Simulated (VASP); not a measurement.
# MnPt (P4/mmm) in VASP: single point with LDA+U

Aim: the single point of MnPt with LDA+U.

Everything below comes from runs of VASP 6.6.1. Logs are shortened: lines on timing, memory, paths and dates and some standing lists are left out, and cuts for length are marked.

## (1) The cell of the first run

The structure is tetragonal, space group P4/mmm (No. 123). Conventional cell: a = 2.870 Å, b = 2.870 Å, c = 3.711 Å, α = 90.00°, β = 90.00°, γ = 90.00°. Within 3.8 Å of Pt (site symmetry 4/mmm) lie 8 Mn at 2.75 Å and 6 Pt at 2.87 to 3.71 Å. Within 3.8 Å of Mn (site symmetry 4/mmm) lie 8 Pt at 2.75 Å and 6 Mn at 2.87 to 3.71 Å.

## (2) Single point, LDA+U

Contents of POSCAR:

```
MnPt
1.0
    2.8697060000      0.0000000000      0.0000000000
    0.0000000000      2.8697060000      0.0000000000
    0.0000000000      0.0000000000      3.7113510000
Pt Mn
1 1
Direct
    0.5000000000      0.5000000000      0.5000000000
    0.0000000000      0.0000000000      0.0000000000
```

Contents of INCAR.step1:

```
SYSTEM = MnPt
ALGO = Normal ; EDIFF = 1E-6
ENCUT = 510 ; GGA = CA
GGA_COMPAT = .FALSE. ; ISIF = 2
ISMEAR = -1 ; LASPH = .TRUE.
LCHARG = .TRUE. ; LDAU = .TRUE.
LDAUJ = 0 0 ; LDAUL = 2 -1
LDAUPRINT = 1 ; LDAUTYPE = 2
LDAUU = 4.3 0 ; LMAXMIX = 4
LORBIT = 11 ; LREAL = .FALSE.
LWAVE = .FALSE. ; NBANDS = 24
NEDOS = 2001 ; NELM = 200
PREC = Accurate ; SIGMA = 0.1
```

Contents of KPOINTS.step1:

```
k-points
0
G
  12 12 9
  0 0 0
```

Contents of INCAR.step2:

```
SYSTEM = MnPt
ALGO = Normal ; EDIFF = 1E-6
ENCUT = 510 ; GGA = CA
GGA_COMPAT = .FALSE. ; ICHARG = 11
ISIF = 2 ; ISMEAR = -5
LASPH = .TRUE. ; LCHARG = .FALSE.
LDAU = .TRUE. ; LDAUJ = 0 0
LDAUL = 2 -1 ; LDAUPRINT = 1
LDAUTYPE = 2 ; LDAUU = 4.3 0
LMAXMIX = 4 ; LORBIT = 10
LREAL = .FALSE. ; LWAVE = .FALSE.
NBANDS = 24 ; NEDOS = 1001
NELM = 200 ; PREC = Accurate
SIGMA = 0.1
```

Contents of KPOINTS.step2:

```
k-points
0
G
  18 18 14
  0 0 0
```

Potentials or basis: VASP PAW LDA potentials, release 64 (Pt_sv_GW, Mn_sv).

Run with:

```bash
$ cat potpaw_LDA.64/Pt_sv_GW/POTCAR potpaw_LDA.64/Mn_sv/POTCAR > POTCAR
$ cp INCAR.step1 INCAR
$ cp KPOINTS.step1 KPOINTS
$ mpirun -np 1 vasp_std > vasp.out
$ cp INCAR.step2 INCAR
$ cp KPOINTS.step2 KPOINTS
$ mpirun -np 1 vasp_std > vasp.out
```

OUTCAR:

```text
SYSTEM = MnPt
   EDIFF = 1E-6
   ENCUT = 510
   GGA = CA
   ICHARG = 11
   ISIF = 2
   ISMEAR = -5
   LASPH = .TRUE.
   LORBIT = 10
   LREAL = .FALSE.
   NELM = 200
   PREC = Accurate

 ion  position               nearest neighbor table
   1  0.500  0.500  0.500-   2 2.75   2 2.75   2 2.75   2 2.75   2 2.75   2 2.75   2 2.75   2 2.75

   2  0.000  0.000  0.000-   1 2.75   1 2.75   1 2.75   1 2.75   1 2.75   1 2.75   1 2.75   1 2.75

  LATTYP: Found a simple tetragonal cell.
 ALAT       =     2.8697060000
 C/A-ratio  =     1.2932861415

  Lattice vectors:

 A1 = (   2.8697060000,   0.0000000000,   0.0000000000)
 A2 = (   0.0000000000,   2.8697060000,   0.0000000000)
 A3 = (   0.0000000000,   0.0000000000,   3.7113510000)

Analysis of symmetry for initial positions (statically):
=====================================================================
 Subroutine PRICEL returns:
 Original cell was already a primitive cell.

 Routine SETGRP: Setting up the symmetry group for a
 simple tetragonal supercell.

 Subroutine GETGRP returns: Found 16 space group operations
 (whereof 16 operations were pure point group operations)
 out of a pool of 16 trial point group operations.

The static configuration has the point symmetry D_4h.

Analysis of symmetry for dynamics (positions and initial velocities):
=====================================================================
 Subroutine PRICEL returns:
 Original cell was already a primitive cell.

 Routine SETGRP: Setting up the symmetry group for a
 simple tetragonal supercell.

 Subroutine GETGRP returns: Found 16 space group operations
 (whereof 16 operations were pure point group operations)
 out of a pool of 16 trial point group operations.

The dynamic configuration has the point symmetry D_4h.

 Subroutine INISYM returns: Found 16 space group operations
 (whereof 16 operations are pure point group operations),
 and found     1 'primitive' translations

----------------------------------------------------------------------------------------

                                     Primitive cell

  volume of cell :      30.5638

  direct lattice vectors                    reciprocal lattice vectors
     2.869706000  0.000000000  0.000000000     0.348467752  0.000000000  0.000000000
     0.000000000  2.869706000  0.000000000     0.000000000  0.348467752  0.000000000
     0.000000000  0.000000000  3.711351000     0.000000000  0.000000000  0.269443661

  length of vectors
     2.869706000  2.869706000  3.711351000     0.348467752  0.348467752  0.269443661

  position of ions in fractional coordinates (direct lattice)
     0.500000000  0.500000000  0.500000000
     0.000000000  0.000000000  0.000000000

  ion indices of the primitive-cell ions
   primitive index   ion index
                 1           1
                 2           2

----------------------------------------------------------------------------------------

 KPOINTS: k-points

Automatic generation of k-mesh.
 Grid dimensions read from file:
 generate k-points for:   18   18   14

 Generating k-lattice:

  Cartesian coordinates                     Fractional coordinates (reciprocal lattice)
     0.019359320  0.000000000  0.000000000     0.055555556  0.000000000  0.000000000
     0.000000000  0.019359320  0.000000000     0.000000000  0.055555556  0.000000000
     0.000000000  0.000000000  0.019245976     0.000000000  0.000000000  0.071428571

  Length of vectors
     0.019359320  0.019359320  0.019245976

[... 45 lines left out ...]
 SYSTEM =  MnPt
   PREC   = accura    normal or accurate (medium, high low for compatibility)
   ISTART =      0    job   : 0-new  1-cont  2-samecut
   ICHARG =     11    charge: 1-file 2-atom 10-const
   ISPIN  =      1    spin polarized calculation?
   LNONCOLLINEAR =      F non collinear calculations
   LSORBIT =      F    spin-orbit coupling
   LASPH  =      T    aspherical Exc in radial PAW
   ENCUT  =  510.0 eV  37.48 Ry    6.12 a.u.   5.28  5.28  6.83*2*pi/ulx,y,z
   NELM   =    200;   NELMIN=  2; NELMDL=  0     # of ELM steps
   EDIFF  = 0.1E-05   stopping-criterion for ELM
   LREAL  =      F    real-space projection
   EDIFFG = 0.1E-04   stopping-criterion for IOM
   NSW    =      0    number of steps for IOM
   IBRION =     -1    ionic relax: 0-MD 1-quasi-New 2-CG
   NFREE  =      0    steps in history (QN), initial steepest desc. (CG)
   ISIF   =      2    stress and relaxation
   ISYM   =      2    0-nonsym 1-usesym 2-fastsym
   POTIM  = 0.5000    time-step for ionic-motion
   TEBEG  =    0.0;   TEEND  =   0.0 temperature during run
   PSTRESS=    0.0 pullay stress
   NELECT =      33.0000    total number of electrons
   NUPDOWN=      -1.0000    fix difference up-down
   EMIN   =  10.00;   EMAX   =-10.00  energy-range for DOS
   EFERMI =   0.00;   METHOD = LEGACY
   ISMEAR =    -5;   SIGMA  =   0.10  broadening in eV -4-tet -1-fermi 0-gaus
   EFERMI_NEDOS =   21; number of points for ismear=-14 and -15
   IALGO  =     38    algorithm
   IMIX   =      4    mixing-type and parameters
     AMIX     =   0.40;   BMIX     =  1.00
     AMIX_MAG =   1.60;   BMIX_MAG =  1.00
  volume/ion in A,a.u.               =      15.28       103.13
  Fermi-wavevector in a.u.,A,eV,Ry     =   1.679489  3.173774 38.377732  2.820684
  Thomas-Fermi vector in A             =   2.763392
   LORBIT       =     10    0 simple, 1 ext, 2 COOP (PROOUT), +10 PAW based schemes
 LDA+U is selected, type is set to LDAUTYPE =  2
   angular momentum for each species LDAUL =     2   -1
   U (eV)           for each species LDAUU =   4.3  0.0
   J (eV)           for each species LDAUJ =   0.0  0.0
   GGA     = CA    functional components
   LHFCALC =     F    Hartree Fock is set to
   AEXX    =    0.0000 exact exchange contribution
   IVDW    =     0    specifies the selected vdW correction
   LEPSILON=     F    determine dielectric tensor
   LRPA    =     F    only Hartree local field effects (RPA)
 non-spin polarized calculation
 Fermi weights with tetrahedron method with Bloechl corrections
  energy-cutoff  :      510.00
  volume of cell :       30.56
 maximum number of plane-waves:       832
 NGX is ok and might be reduce to    24

atom =   1  type =  1  l = 2

 onsite density matrix

spin component  1

  0.8801 -0.0000  0.0000 -0.0000  0.0000
 -0.0000  0.8186 -0.0000  0.0000 -0.0000
  0.0000 -0.0000  0.8871  0.0000 -0.0000
 -0.0000  0.0000  0.0000  0.8186 -0.0000
  0.0000 -0.0000 -0.0000 -0.0000  0.8282

spin component  2

  0.8801 -0.0000  0.0000 -0.0000  0.0000
 -0.0000  0.8186 -0.0000  0.0000 -0.0000
  0.0000 -0.0000  0.8871  0.0000 -0.0000
 -0.0000  0.0000  0.0000  0.8186 -0.0000
  0.0000 -0.0000 -0.0000 -0.0000  0.8282

 occupancies and eigenvectors

  o =  0.8186  v =  0.0000 -0.0076  0.0000  1.0000 -0.0000  0.0000  0.0000  0.0000  0.0000  0.0000      0.0000  0.0000  0.0000  0.0000  0.0000  0.0000  0.0000  0.0000  0.0000  0.0000
  o =  0.8186  v =  0.0000  0.0000  0.0000  0.0000  0.0000  0.0000 -0.0076  0.0000  1.0000 -0.0000      0.0000  0.0000  0.0000  0.0000  0.0000  0.0000  0.0000  0.0000  0.0000  0.0000
  o =  0.8186  v =  0.0000  0.0000  0.0000  0.0000  0.0000  0.0000 -1.0000  0.0000 -0.0076  0.0000      0.0000  0.0000  0.0000  0.0000  0.0000  0.0000  0.0000  0.0000  0.0000  0.0000
  o =  0.8186  v =  0.0000 -1.0000  0.0000 -0.0076  0.0000  0.0000  0.0000  0.0000  0.0000  0.0000      0.0000  0.0000  0.0000  0.0000  0.0000  0.0000  0.0000  0.0000  0.0000  0.0000
  o =  0.8282  v =  0.0000  0.0000  0.0000  0.0000  1.0000  0.0000  0.0000  0.0000  0.0000  0.0000      0.0000  0.0000  0.0000  0.0000  0.0000  0.0000  0.0000  0.0000  0.0000  0.0000
  o =  0.8282  v =  0.0000  0.0000  0.0000  0.0000  0.0000  0.0000  0.0000  0.0000  0.0000  1.0000      0.0000  0.0000  0.0000  0.0000  0.0000  0.0000  0.0000  0.0000  0.0000  0.0000
  o =  0.8801  v =  1.0000  0.0000  0.0000  0.0000  0.0000  0.0000  0.0000  0.0000  0.0000  0.0000      0.0000  0.0000  0.0000  0.0000  0.0000  0.0000  0.0000  0.0000  0.0000  0.0000
  o =  0.8801  v =  0.0000  0.0000  0.0000  0.0000  0.0000  1.0000  0.0000  0.0000  0.0000  0.0000      0.0000  0.0000  0.0000  0.0000  0.0000  0.0000  0.0000  0.0000  0.0000  0.0000
  o =  0.8871  v =  0.0000  0.0000  0.0000  0.0000  0.0000  0.0000  0.0000  1.0000 -0.0000 -0.0000      0.0000  0.0000  0.0000  0.0000  0.0000  0.0000  0.0000  0.0000  0.0000  0.0000
  o =  0.8871  v =  0.0000  0.0000  1.0000 -0.0000 -0.0000  0.0000  0.0000  0.0000  0.0000  0.0000      0.0000  0.0000  0.0000  0.0000  0.0000  0.0000  0.0000  0.0000  0.0000  0.0000

 number of electron      32.9999993 magnetization

 Free energy of the ion-electron system (eV)
  ---------------------------------------------------
  ext. energy  EPLUGINS =         0.00000000
  ---------------------------------------------------
  free energy    TOTEN  =       -13.34563620 eV

  energy without entropy =      -13.34563620  energy(sigma->0) =      -13.34563620

 E-fermi :   9.0208     XC(G=0): -13.3457

 val. band max:        9.0910236844   @ k =   0.1667   0.0000   0.5000
 cond. band min:       8.9811899384   @ k =   0.5000   0.0556   0.5000
 fundamental gap:     -0.1098337460
 Fermi energy:         9.0208314549

 k-point     1 :       0.0000    0.0000    0.0000
  band No.  band energies     occupation
      1     -87.6984      2.00000
      2     -69.2732      2.00000
      3     -42.4094      2.00000
      4     -42.3113      2.00000
      5     -42.3113      2.00000
      6     -38.5108      2.00000
[... 637 lines left out ...]
     23      21.7717      0.00000
     24      24.4559      0.00000

 [... further k-points ...]

------------------------ aborting loop because EDIFF is reached ----------------------------------------

  FORCE on cell =-STRESS in cart. coord.  units (eV):
  Direction    XX          YY          ZZ          XY          YZ          ZX
  --------------------------------------------------------------------------------------
  -------------------------------------------------------------------------------------
  Total       -9.1308399     -9.1308399     -6.9962500      0.0000000      0.0000000      0.0000000
  in kB     -478.6460387   -478.6460387   -366.7491048      0.0000000      0.0000000      0.0000000
  external PRESSURE =    -441.3470607 kB  Pullay stress =       0.0000000 kB

 VOLUME and BASIS-vectors are now :
 -----------------------------------------------------------------------------
  energy-cutoff  :      510.00
  volume of cell :       30.56
      direct lattice vectors                 reciprocal lattice vectors
     2.869706000  0.000000000  0.000000000     0.348467752  0.000000000  0.000000000
     0.000000000  2.869706000  0.000000000     0.000000000  0.348467752  0.000000000
     0.000000000  0.000000000  3.711351000     0.000000000  0.000000000  0.269443661

 POSITION                                       TOTAL-FORCE (eV/Angst)
 -----------------------------------------------------------------------------------
      1.43485      1.43485      1.85568         0.000000      0.000000      0.000000
      0.00000      0.00000      0.00000         0.000000      0.000000      0.000000
 -----------------------------------------------------------------------------------
    total drift:                                0.000000      0.000000     -0.000000

  FREE ENERGIE OF THE ION-ELECTRON SYSTEM (eV)
  ---------------------------------------------------
  free  energy   TOTEN  =       -13.3456362013 eV

  energy  without entropy=      -13.3456362013  energy(sigma->0) =      -13.34563620

 total charge

# of ion       s       p       d       f       tot
--------------------------------------------------
    1        4.253   6.068   8.362   0.012  18.695
    2        2.164   6.014   4.603   0.000  12.781
--------------------------------------------------
tot          6.417  12.082  12.965   0.012  31.476
```

It took 2.3 min on 1 thread of Intel Xeon 6975P-C (Granite Rapids), shared host; peak memory 0.43 GiB.

Results:

```
Valence electrons inside the program's atomic spheres : Pt 18.70; Mn 12.78
```

Eigenvalues of the final occupation matrices:
| site | spin | trace | eigenvalues |
| --- | --- | --- | --- |
| site 1 d | 1 | 4.23 | 0.82 0.82 0.83 0.88 0.89 |
| site 1 d | 2 | 4.23 | 0.82 0.82 0.83 0.88 0.89 |

Caveat: spin-orbit coupling is left out, which moves the levels of the heavy elements; the run has no spin polarisation; U without spin polarisation on a metal has little footing; the U is typed as a test and isn't derived for this compound. Spin polarisation is off, so any magnetic state and its effect on volume and gap are missing.
